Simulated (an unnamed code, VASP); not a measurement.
## CeO2 in VASP and in the unnamed code

POSCAR

```
CeO2
1.0
    0.0000000000      2.6837198729      2.6837198729
    2.6837198729      0.0000000000      2.6837198729
    2.6837198729      2.6837198729      0.0000000000
Ce O
1 2
Direct
    0.0000000000      0.0000000000      0.0000000000
    0.2500000000      0.2500000000      0.2500000000
    0.7500000000      0.7500000000      0.7500000000
```

File INCAR.step1:

```
PREC = Accurate ; ENCUT = 520
EDIFF = 1E-5 ; ISMEAR = -1
SIGMA = 0.05 ; LREAL = False
LASPH = True ; NELM = 100
ALGO = Normal ; ISIF = 2
LWAVE = True ; NBANDS = 19
GGA = PE
```

The input INCAR.step2:

```
PREC = Accurate ; ENCUT = 520
EDIFF = 1E-6 ; ISMEAR = -1
SIGMA = 0.05 ; LREAL = False
LASPH = True ; NELM = 100
ALGO = Normal ; ISIF = 2
LWAVE = False ; LCHARG = True
GGA = PE ; LHFCALC = True
HFSCREEN = 0.2079 ; PRECFOCK = Normal
LELF = True ; LVHAR = True
NBANDS = 19 ; ISTART = 1
```

KPOINTS

```
Automatic mesh
0
Gamma
  4 4 4
```

Input for the unnamed code:

```yaml
crystal:
  lattice:
    - [0.0, 2.683719872902, 2.683719872902]
    - [2.683719872902, 0.0, 2.683719872902]
    - [2.683719872902, 2.683719872902, 0.0]
  atoms:
    - { symbol: Ce, position: [0.0, 0.0, 0.0] }
    - { symbol: O, position: [0.25, 0.25, 0.25] }
    - { symbol: O, position: [0.75, 0.75, 0.75] }
kpoints:
  mp_grid: { grid: [4, 4, 4] }
hamiltonian:
  xc: hse06
  pseudopotentials: { kind: paw }
scf:
  occupations: { method: fermi_dirac, width: 0.05 }
  convergence: { dr2_threshold: "1e-10 eV" }
  exx: { energy_threshold: "3e-8 eV" }
output:
  forces: true
  stress: true
  eigenvalues: true
```

Alike in both runs: task single point; functional HSE06; k mesh 4 × 4 × 4; occupations fermi-dirac, width 0.05 eV; no spin polarisation.

|  | VASP | unnamed code |
| --- | --- | --- |
| version | VASP 6.6.1 | unnamed-code development build |
| potentials or method | VASP PAW PBE potentials, release 64 (Ce, O), cutoff 520 eV | plane waves, PAW datasets (generated soft set 1) |
| valence electrons in the cell | 24 | 24 |

|  | VASP | unnamed code | unnamed code less VASP |
| --- | --- | --- | --- |
| gap on the k mesh at the Fermi level (eV) | 3.65 | 3.70 | +0.055 |

The k mesh is coarse, so the values compare programs but aren't converged. Neither program's run includes spin-orbit coupling.

Launch command: `mpirun -np 1 vasp_std > vasp.out`.
